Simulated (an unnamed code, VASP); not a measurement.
TiS2: VASP beside the unnamed code

The input POSCAR:

```
TiS2
1.0
    3.5340653435      0.0000000000      0.0000000000
   -1.7670326717      3.0605903661      0.0000000000
    0.0000000000      0.0000000000      5.7387203108
Ti S
1 2
Direct
    0.0000000000      0.0000000000      0.0000000000
    0.3333333333      0.6666666667      0.2366340461
    0.6666666667      0.3333333333      0.7633659539
```

File INCAR.step1:

```
SYSTEM = TiS2
PREC     = Accurate       ! precision mode
ENCUT    = 400            ! plane-wave cutoff, eV
EDIFF    = 1E-5           ! SCF threshold, eV
ISMEAR   = -1             ! smearing method
SIGMA    = 0.02           ! smearing width, eV
LREAL    = .FALSE.        ! projectors in reciprocal space
LASPH    = .TRUE.         ! aspherical terms in the spheres
NELM     = 120            ! most SCF steps
ALGO     = Normal         ! electronic algorithm
ISIF     = 2              ! what is computed and relaxed
LWAVE    = .TRUE.         ! write WAVECAR
GGA      = PE             ! functional
NBANDS   = 19             ! bands
GGA_COMPAT= .FALSE.
```

Contents of INCAR.step2:

```
SYSTEM = TiS2
PREC     = Accurate       ! precision mode
ENCUT    = 400            ! plane-wave cutoff, eV
EDIFF    = 1E-6           ! SCF threshold, eV
ISMEAR   = -1             ! smearing method
SIGMA    = 0.02           ! smearing width, eV
LREAL    = .FALSE.        ! projectors in reciprocal space
LASPH    = .TRUE.         ! aspherical terms in the spheres
NELM     = 120            ! most SCF steps
ALGO     = Normal         ! electronic algorithm
ISIF     = 2              ! what is computed and relaxed
LWAVE    = .FALSE.        ! write WAVECAR
LCHARG   = .TRUE.         ! write CHGCAR
GGA      = PE             ! functional
LHFCALC  = .TRUE.         ! exact exchange
HFSCREEN = 0.2079         ! screening, 1/A
PRECFOCK = Normal       
LELF     = .TRUE.         ! ELF
LVHAR    = .TRUE.       
ISTART   = 1            
NBANDS   = 19             ! bands
GGA_COMPAT= .FALSE.
```

The input KPOINTS:

```
regular mesh
0
G
  6 6 4
  0 0 0
```

Input for the unnamed code:

```yaml
crystal:
  lattice:
    - [3.5340653435, 0.0, 0.0]
    - [-1.7670326717, 3.0605903661, 0.0]
    - [0.0, 0.0, 5.7387203108]
  atoms:
    - { symbol: Ti, position: [0.0, 0.0, 0.0] }
    - { symbol: S, position: [0.3333333333, 0.6666666667, 0.2366340461] }
    - { symbol: S, position: [0.6666666667, 0.3333333333, 0.7633659539] }
kpoints:
  mp_grid: { grid: [6, 6, 4] }
  band_path:
    path:
      - [0.0, 0.0, 0.0]
      - [0.5, 0.0, 0.0]
      - [0.3333333333, 0.3333333333, 0.0]
      - [0.0, 0.0, 0.5]
      - [0.5, 0.0, 0.5]
      - [0.3333333333, 0.3333333333, 0.5]
      - [-0.088542, 0.041667, 0.0]
      - [0.0, 0.5, 0.5]
    npoints: 1
hamiltonian:
  xc: hse06
scf:
  occupations: { method: fermi_dirac, width: 0.02 }
  n_extra_bands: 4
output:
  forces: true
  stress: true
  eigenvalues: true
  write_density: true
  write_potential: true
  elf: true
  volumetric_format: npy
```

Change from the starting cell: biaxial_xy strain +3.6%.

Alike in both runs: task single point; functional HSE06; k mesh 6 × 6 × 4; occupations fermi-dirac, width 0.02 eV; no spin polarisation.

|  | VASP | unnamed code |
| --- | --- | --- |
| version | VASP 6.6.1 | unnamed code |
| potentials or method | VASP PAW PBE potentials, release 64 (Ti_sv, S) | plane waves, PAW |
| plane-wave cutoff (eV) | 400 | 420 |
| valence electrons in the cell | 24 | 24 |

The unnamed code gave:

```
gap on the k mesh at the Fermi level (eV)                     : 0.92
pressure (GPa)                                                : -4.1
traceless stress, the component that is largest in VASP (GPa) : 3.96
rms of the force components (eV/Å)                            : 0.106
```

**Question.** Which values does VASP return?

**Answer.** gap on the k mesh at the Fermi level (eV): 0.91; pressure (GPa): -4.4; traceless stress, the component that is largest in VASP (GPa): 4.02; rms of the force components (eV/Å): 0.103.

Atom by atom the forces differ by 0.003 eV/Å (rms over components). With one functional, cell and mesh, what is left measures potentials, basis and numerics. The unnamed code's warnings: stress exchange threshold loose, stress scf threshold loose.

How long it took:

|  | VASP | unnamed code |
| --- | --- | --- |
| wall time | not given | 101 s |
| run on | 1 core | 4 threads |
| processor | Intel Xeon Platinum 8259CL (Skylake/Cascade Lake) | not recorded |
| launch command | `mpirun -np 1 vasp_std > vasp.out` | `dft run input.yaml --threads 4 --pin off --max-ram 3686MiB --backend cpu --events-out ev --progress --plain --runs-dir out` |

Each time is that of a single run on a host shared with other jobs, which can slow it. A time includes anything else that the run computed. The unnamed code was a development build.
